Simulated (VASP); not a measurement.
# Zn in VASP: further runs, part 2 of 3

VASP 6.6.1. Earlier steps stand in the parts before.

### Step 3. Single point, PBE (z stretched by +1 % at fixed volume)

INCAR

```
SYSTEM = Zn
PREC = Accurate
ENCUT = 520
EDIFF = 1E-7
ISMEAR = -1
SIGMA = 0.05
LREAL = .False.
LASPH = .True.
NELM = 100
ALGO = Normal
ISIF = 2
LWAVE = .False.
LCHARG = .False.
GGA = PE
NBANDS = 19
```

KPOINTS

```
regular mesh
0
Gamma
  11 11 11
  0 0 0
```

POSCAR

```
Zn
1.0
    0.0000000000      2.8944628916      2.9379881972
    2.8944628916      0.0000000000      2.9379881972
    2.8944628916      2.8944628916      0.0000000000
Zn
2
Direct
    0.0000000000      0.0000000000      0.0000000000
    0.2500000000      0.2500000000      0.2500000000
```

Potentials or basis: VASP PAW PBE potentials, release 64 (Zn).

The run is started by

```
cat potpaw_PBE.64/Zn/POTCAR > POTCAR
mpirun -np 1 vasp_std > vasp.out
```

OUTCAR:

```text
SYSTEM = Zn
   PREC = Accurate
   ENCUT = 520
   EDIFF = 1E-7
   ISMEAR = -1
   LREAL = .False.
   LASPH = .True.
   NELM = 100
   ISIF = 2
   GGA = PE

 ion  position               nearest neighbor table
   1  0.000  0.000  0.000-   2 2.52   2 2.52   2 2.52   2 2.52
   2  0.250  0.250  0.250-   1 2.52   1 2.52   1 2.52   1 2.52

  LATTYP: Found a body centered tetragonal cell.
 ALAT       =     4.0933886771
 C/A-ratio  =     1.4354797108

  Lattice vectors:

 A1 = (  -2.8944628916,   0.0000000000,   2.9379881972)
 A2 = (   2.8944628916,   0.0000000000,   2.9379881972)
 A3 = (   0.0000000000,   2.8944628916,  -2.9379881972)

Analysis of symmetry for initial positions (statically):
=====================================================================
 Subroutine PRICEL returns:
 Original cell was already a primitive cell.

 Routine SETGRP: Setting up the symmetry group for a
 body centered tetragonal supercell.

 Subroutine GETGRP returns: Found 16 space group operations
 (whereof  8 operations were pure point group operations)
 out of a pool of 16 trial point group operations.

The static configuration has the point symmetry D_2d.
 The point group associated with its full space group is D_4h.

Analysis of symmetry for dynamics (positions and initial velocities):
=====================================================================
 Subroutine PRICEL returns:
 Original cell was already a primitive cell.

 Routine SETGRP: Setting up the symmetry group for a
 body centered tetragonal supercell.

 Subroutine GETGRP returns: Found 16 space group operations
 (whereof  8 operations were pure point group operations)
 out of a pool of 16 trial point group operations.

[... 105 lines left out ...]
   IBRION =     -1    ionic relax: 0-MD 1-quasi-New 2-CG
   NFREE  =      0    steps in history (QN), initial steepest desc. (CG)
   ISIF   =      2    stress and relaxation
   ISYM   =      2    0-nonsym 1-usesym 2-fastsym
   POTIM  = 0.5000    time-step for ionic-motion
   TEBEG  =    0.0;   TEEND  =   0.0 temperature during run
   PSTRESS=    0.0 pullay stress
   NELECT =      24.0000    total number of electrons
   NUPDOWN=      -1.0000    fix difference up-down
   EMIN   =  10.00;   EMAX   =-10.00  energy-range for DOS
   EFERMI =   0.00;   METHOD = LEGACY
   ISMEAR =    -1;   SIGMA  =   0.05  broadening in eV -4-tet -1-fermi 0-gaus
   EFERMI_NEDOS =   21; number of points for ismear=-14 and -15
   IALGO  =     38    algorithm
   IMIX   =      4    mixing-type and parameters
     AMIX     =   0.40;   BMIX     =  1.00
     AMIX_MAG =   1.60;   BMIX_MAG =  1.00
  volume/ion in A,a.u.               =      24.61       166.10
  Fermi-wavevector in a.u.,A,eV,Ry     =   1.288467  2.434849 22.587668  1.660147
  Thomas-Fermi vector in A             =   2.420419
   LORBIT       =      0    0 simple, 1 ext, 2 COOP (PROOUT), +10 PAW based schemes
   GGA     = PE    functional components
   LHFCALC =     F    Hartree Fock is set to
   AEXX    =    0.0000 exact exchange contribution
   IVDW    =     0    specifies the selected vdW correction
   LEPSILON=     F    determine dielectric tensor
   LRPA    =     F    only Hartree local field effects (RPA)
 non-spin polarized calculation
  energy-cutoff  :      520.00
  volume of cell :       49.23
 maximum number of plane-waves:      1355
   NGX = 15   NGY = 15   NGZ = 15

 number of electron      24.0000001 magnetization

 Free energy of the ion-electron system (eV)
  ---------------------------------------------------
  ext. energy  EPLUGINS =         0.00000000
  ---------------------------------------------------
  free energy    TOTEN  =        -1.28484316 eV

  energy without entropy =       -1.27794846  energy(sigma->0) =       -1.28139581

 E-fermi :   0.3042     XC(G=0):  -8.9597

 val. band max:        0.2904978638   @ k =  -0.3636   0.1818   0.4545
 cond. band min:       0.3134543772   @ k =  -0.4545   0.2727   0.0000
 fundamental gap:      0.0229565134
 Fermi energy:         0.3042391548

 k-point     1 :       0.0000    0.0000    0.0000
  band No.  band energies     occupation
      1      -7.2530      2.00000
      2      -7.2440      2.00000
      3      -7.2440      2.00000
      4      -7.2338      2.00000
      5      -7.2080      2.00000
      6      -7.1931      2.00000
[... 505 lines left out ...]
      6      -6.9263      2.00000
[... 11 lines left out ...]
     18       9.0166      0.00000
     19      10.3368      0.00000

 [... further k-points ...]
[... 5 lines left out ...]
  --------------------------------------------------------------------------------------
  -------------------------------------------------------------------------------------
  Total        0.0326254      0.0326254      0.0892766      0.0000000      0.0000000      0.0000000
  in kB        1.0618197      1.0618197      2.9055746      0.0000000      0.0000000      0.0000000
  external PRESSURE =       1.6764046 kB  Pullay stress =       0.0000000 kB

 VOLUME and BASIS-vectors are now :
 -----------------------------------------------------------------------------
  energy-cutoff  :      520.00
  volume of cell :       49.23
      direct lattice vectors                 reciprocal lattice vectors
     0.000000000  2.894462892  2.937988197    -0.172743621  0.172743621  0.170184482
     2.894462892  0.000000000  2.937988197     0.172743621 -0.172743621  0.170184482
     2.894462892  2.894462892  0.000000000     0.172743621  0.172743621 -0.170184482

 POSITION                                       TOTAL-FORCE (eV/Angst)
 -----------------------------------------------------------------------------------
      0.00000      0.00000      0.00000        -0.000000     -0.000000     -0.000000
      1.44723      1.44723      1.46899         0.000000      0.000000      0.000000
 -----------------------------------------------------------------------------------
    total drift:                               -0.000000      0.000000      0.000000

  FREE ENERGIE OF THE ION-ELECTRON SYSTEM (eV)
  ---------------------------------------------------
  free  energy   TOTEN  =        -1.2848431589 eV

  energy  without entropy=       -1.2779484616  energy(sigma->0) =       -1.28139581
```

OSZICAR:

```text
N       E                     dE             d eps       ncg     rms          rms(c)
DAV:   1     0.118691735022E+03    0.11869E+03   -0.12339E+04  4788   0.171E+03
DAV:   2     0.476643282643E+01   -0.11393E+03   -0.11120E+03  4806   0.288E+02
DAV:   3    -0.133843373330E+01   -0.61049E+01   -0.60859E+01  5316   0.737E+01
DAV:   4    -0.138952166545E+01   -0.51088E-01   -0.51077E-01  5310   0.753E+00
DAV:   5    -0.138961188350E+01   -0.90218E-04   -0.90217E-04  5209   0.271E-01    0.225E+00
DAV:   6    -0.128942490417E+01    0.10019E+00   -0.46815E-01  5719   0.122E+01    0.170E+00
DAV:   7    -0.128618827924E+01    0.32366E-02   -0.16909E-02  5187   0.184E+00    0.851E-01
DAV:   8    -0.128478087189E+01    0.14074E-02   -0.28119E-03  5166   0.438E-01    0.421E-02
DAV:   9    -0.128483953608E+01   -0.58664E-04   -0.16986E-04  5388   0.110E-01    0.385E-02
DAV:  10    -0.128484381088E+01   -0.42748E-05   -0.23562E-05  5120   0.402E-02    0.451E-03
DAV:  11    -0.128484345429E+01    0.35659E-06   -0.31073E-07  4778   0.706E-03    0.334E-03
DAV:  12    -0.128484315898E+01    0.29531E-06   -0.28459E-07  4317   0.269E-03    0.681E-04
DAV:  13    -0.128484315893E+01    0.54570E-10   -0.31382E-09  2741   0.434E-04
   1 F= -.12848432E+01 E0= -.12813958E+01  d E =-.689470E-02
```

Run time: 58 s. Hardware: 1 thread of Intel Xeon 6975P-C, shared host; peak memory 0.24 GiB.

Results:

| Quantity | Value |
| --- | --- |
| Free energy | -1.2848 eV |
| Pressure | 0.2 GPa |
| Band gap on the k mesh | zero (band 12 reaches 5.42 eV, above the bottom of band 13 at -0.37 eV) |

### Step 4. Single point, PBE (z stretched by -2 % at fixed volume)

INCAR

```
SYSTEM = Zn
  PREC = Accurate
  ENCUT = 520
  EDIFF = 1E-7
  ISMEAR = -1
  SIGMA = 0.05
  LREAL = .False.
  LASPH = .True.
  NELM = 100
  ALGO = Normal
  ISIF = 2
  LWAVE = .False.
  LCHARG = .True.
  GGA = PE
  LELF = .True.
  LVHAR = .True.
  NBANDS = 19
```

KPOINTS

```
Automatic mesh
0
Gamma
  11 11 11
  0 0 0
```

POSCAR

```
Zn
1.0
    0.0000000000      2.9384319340      2.8507212210
    2.9384319340      0.0000000000      2.8507212210
    2.9384319340      2.9384319340      0.0000000000
Zn
2
Direct
    0.0000000000      0.0000000000      0.0000000000
    0.2500000000      0.2500000000      0.2500000000
```

The run is started by

```
cat potpaw_PBE.64/Zn/POTCAR > POTCAR
mpirun -np 1 vasp_std > vasp.out
```

It took 74 s on 1 thread of Intel Xeon 6975P-C, shared host; peak memory 0.23 GiB.

Results (log left out):

```
Free energy            : -1.2857 eV
Pressure               : 0.1 GPa
Band gap on the k mesh : zero (band 12 reaches 5.42 eV, above the bottom of band 13 at -0.37 eV)
```

Stress tensor (GPa, compression positive):
```
 0.25  0.00  0.00
 0.00  0.25  0.00
 0.00  0.00 -0.09
```

Levels at points of the mesh, in eV from the Fermi level:
| k point | band 8 | band 9 | band 10 | band 11 | band 12 | band 13 | band 14 | band 15 | band 16 | band 17 |
| --- | --- | --- | --- | --- | --- | --- | --- | --- | --- | --- |
| (0.00, 0.00, 0.00) | -6.96 | -6.94 | -6.77 | -6.75 | 5.12 | 5.12 | 5.31 | 6.59 | 6.70 | 6.70 |

[end of part 2 of 3]
